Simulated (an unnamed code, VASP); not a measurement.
# Sn5Ge in VASP and in the unnamed code

The input INCAR:

```
SYSTEM = Sn5Ge
  PREC = Accurate
  ENCUT = 500
  EDIFF = 1E-7
  ISMEAR = 0
  SIGMA = 0.1
  LREAL = .FALSE.
  LASPH = .TRUE.
  NELM = 120
  ALGO = Normal
  ISIF = 3
  LWAVE = .FALSE.
  LCHARG = .FALSE.
  GGA = PE
  IBRION = 2
  NSW = 100
  EDIFFG = -0.01
  GGA_COMPAT = .FALSE.
  NELMIN = 4
  KPAR = 4
```

File KPOINTS:

```
Automatic mesh
0
G
  8 8 8
  0 0 0
```

POSCAR

```
Sn5Ge
1.0
    2.3694929300     -7.1084788000      0.0000000000
    2.3694929300      7.1084788000      0.0000000000
    0.0000000000      0.0000000000      4.7389858700
Sn Ge
5 1
Direct
    0.6666666700      0.3333333300      0.0000000000
    0.1666666700      0.8333333300      0.5000000000
    0.3333333300      0.6666666700      0.0000000000
    0.5000000000      0.5000000000      0.5000000000
    0.8333333300      0.1666666700      0.5000000000
    0.0000000000      0.0000000000      0.0000000000
```

Input for the unnamed code:

```yaml
crystal:
  lattice:
    - [2.36949293, -7.1084788, 0.0]
    - [2.36949293, 7.1084788, 0.0]
    - [0.0, 0.0, 4.73898587]
  atoms:
    - { symbol: Sn, position: [0.66666667, 0.33333333, 0.0] }
    - { symbol: Sn, position: [0.16666667, 0.83333333, 0.5] }
    - { symbol: Sn, position: [0.33333333, 0.66666667, 0.0] }
    - { symbol: Sn, position: [0.5, 0.5, 0.5] }
    - { symbol: Sn, position: [0.83333333, 0.16666667, 0.5] }
    - { symbol: Ge, position: [0.0, 0.0, 0.0] }
basis:
  ecutwfc: 420
kpoints:
  mp_grid: { grid: [8, 8, 8] }
hamiltonian:
  xc: pbe
scf:
  occupations: { method: gaussian, width: 0.1 }
output:
  forces: true
  stress: true
  eigenvalues: true
relax:
  adjacent_minimum: "off"
  f_tol: 0.01
  max_steps: 80
  cell: { stress_tol: 0.05 }
```

Alike in both runs: task relaxation of cell and atoms; functional PBE; k mesh 8 × 8 × 8; occupations gaussian, width 0.1 eV; no spin polarisation.

|  | VASP | unnamed code |
| --- | --- | --- |
| version | VASP 6.6.1 | unnamed code |
| potentials or method | VASP PAW PBE potentials, release 64 (Sn_d, Ge_d) | scalar-relativistic, plane waves, PAW |
| plane-wave cutoff (eV) | 500 | 420 |
| valence electrons in the cell | 84 | 84 |

The unnamed code gave:

- gap on the k mesh at the Fermi level, each at its own relaxed structure (eV): none
- relaxed volume (Å³/atom): 26.59
- relaxed length of the cell vector where the two differ most in proportion (Å): 7.438

Q: Estimate VASP's values.

A: gap on the k mesh at the Fermi level, each at its own relaxed structure (eV): none; relaxed volume (Å³/atom): 26.55; relaxed length of the cell vector where the two differ most in proportion (Å): 7.418.

A gap of «none» marks a metal or a gap that the smearing closes.

How long it took:

|  | VASP | unnamed code |
| --- | --- | --- |
| wall time | not given | 12 min |
| run on | 4 cores (one MPI rank each) | 1 thread |
| processor | Intel Xeon 6975P-C (Granite Rapids) | Intel Xeon at 2.5 GHz (Skylake/Cascade Lake) |
| launch command | `mpirun -np 4 vasp_std > vasp.out` | `dft run input.yaml --threads 1 --pin off --max-ram 2560MiB --backend cpu --events-out ev --progress --plain --runs-dir out` |

Each run was timed once on a shared host, so it is rough. The unnamed code's time covers its whole relaxation, of 6 steps. The unnamed code was a development build. These times show the scale of the cost.
